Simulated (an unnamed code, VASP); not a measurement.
One calculation of Ti20Si, two programs

```
Ti Si
1.0
     5.77235    0.00000    0.00000
    -2.88618    4.99901    0.00000
     0.00000    0.00000   26.51368
Ti Si
20 1
Direct
  0.33333 0.16667 0.15087
  0.33333 0.66667 0.15087
  0.83333 0.16667 0.15087
  0.83333 0.66667 0.15087
  0.16667 0.33333 0.23712
  0.16667 0.83333 0.23712
  0.66667 0.33333 0.23712
  0.66667 0.83333 0.23712
  0.33333 0.16667 0.32464
  0.33333 0.66667 0.32464
  0.83333 0.16667 0.32464
  0.83333 0.66667 0.32464
  0.16667 0.33333 0.41310
  0.16667 0.83333 0.41310
  0.66667 0.33333 0.41310
  0.66667 0.83333 0.41310
  0.33333 0.16667 0.49460
  0.33333 0.66667 0.49460
  0.83333 0.16667 0.49460
  0.83333 0.66667 0.49460
  0.33333 0.41667 0.62284
```

Alike in both runs: task single point; functional PBE; dispersion D3(BJ); k mesh 6 × 6 × 1; occupations gaussian, width 0.1 eV; no spin polarisation.

|  | VASP | unnamed code |
| --- | --- | --- |
| version | VASP 6.6.1 | unnamed code |
| potentials or method | VASP PAW PBE potentials, release 64 (Ti_sv, Si) | scalar-relativistic, plane waves, PAW |
| plane-wave cutoff (eV) | 450 | 420 |
| valence electrons in the cell | 244 | 244 |

The unnamed code gave:

- gap on the k mesh at the Fermi level (eV): none
- rms of the force components (eV/Å): 0.397

**Question.** What did VASP give for the same quantities?

**Answer.** gap on the k mesh at the Fermi level (eV): none; rms of the force components (eV/Å): 0.396.

Atom by atom the forces differ by 0.005 eV/Å (rms over components). A gap of «none» marks a metal or a gap that the smearing closes. The unnamed code's warnings: vacuum below fermi.

How long it took:

|  | VASP | unnamed code |
| --- | --- | --- |
| wall time | not given | 78 s |
| run on | 8 cores (one MPI rank each) | 4 threads |
| processor | Intel Xeon Platinum 8259CL (Skylake/Cascade Lake) | Intel Xeon Platinum 8375C (Ice Lake) |
| launch command | `mpirun -np 8 vasp_std > vasp.out` | `dft run input.yaml --threads 4 --pin off --max-ram 12288MiB --backend cpu --events-out ev --progress --plain --runs-dir out` |

Each time is that of a single run on a host shared with other jobs, which can slow it. A run may also have computed things that aren't shown. The unnamed code was a development build. These times show the scale of the cost.
